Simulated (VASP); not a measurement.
Set up this calculation in VASP 6.6.1, as the native input.

- Task: single point
- Functional: PBE
- Potentials or basis: VASP PAW PBE potentials, release 64 (Zn, Se, S)
- Cutoff: 520 eV
- k mesh: 4 × 4 × 2
- Occupations: gaussian, width 0.1 eV
- Spin: no spin polarisation
- Dipole correction: no
- Further INCAR settings: ALGO = Normal; EDIFF = 1e-07; NBANDS = 46

The structure of Zn4Se3S lies in POSCAR:

```
Zn4Se3S
1.0
    4.0183750863     -0.0000460795     -0.0000418054
   -0.0000496350      4.0176575469     -0.0004208651
    0.0004413794      0.0003733360     11.2500408114
Zn Se S
4 3 1
Direct
    0.5001785076      0.0002381396      0.8848212678
    0.0001224564      0.5001630315      0.1151755527
    0.4998756915      0.0001327428      0.3715980338
   -0.0001429183      0.4995109806      0.6284452306
    0.5000781793      0.5000852375      0.2433992001
   -0.0001295755     -0.0003984628      0.4999917798
    0.4999012435      0.5001267091      0.7565845143
    0.0001164155      0.0001416218     -0.0000155790
```

The input as run:

INCAR

```
PREC = Accurate
ENCUT = 520
EDIFF = 1E-7
ISMEAR = 0
SIGMA = 0.1
LREAL = F
LASPH = T
NELM = 100
ALGO = Normal
ISIF = 2
LWAVE = F
LCHARG = T
GGA = PE
LELF = T
LVHAR = T
NBANDS = 46
```

KPOINTS

```
Automatic mesh
0
Gamma
  4 4 2
```

Potentials or basis: VASP PAW PBE potentials, release 64 (Zn, Se, S).

Run with:

```sh
$ cat potpaw_PBE.64/Zn/POTCAR potpaw_PBE.64/Se/POTCAR potpaw_PBE.64/S/POTCAR > POTCAR
$ mpirun -np 1 vasp_std > vasp.out
```

It gave:

```json
{"Pressure": "0.2 GPa", "Largest force": "0.010 eV/Å", "Band gap on the k mesh": "1.30 eV"}
```

Wall time 95 s on 1 thread of Intel(R) Xeon(R) 6975P-C (Granite Rapids), with other jobs on the host, peak memory 0.34 GiB.
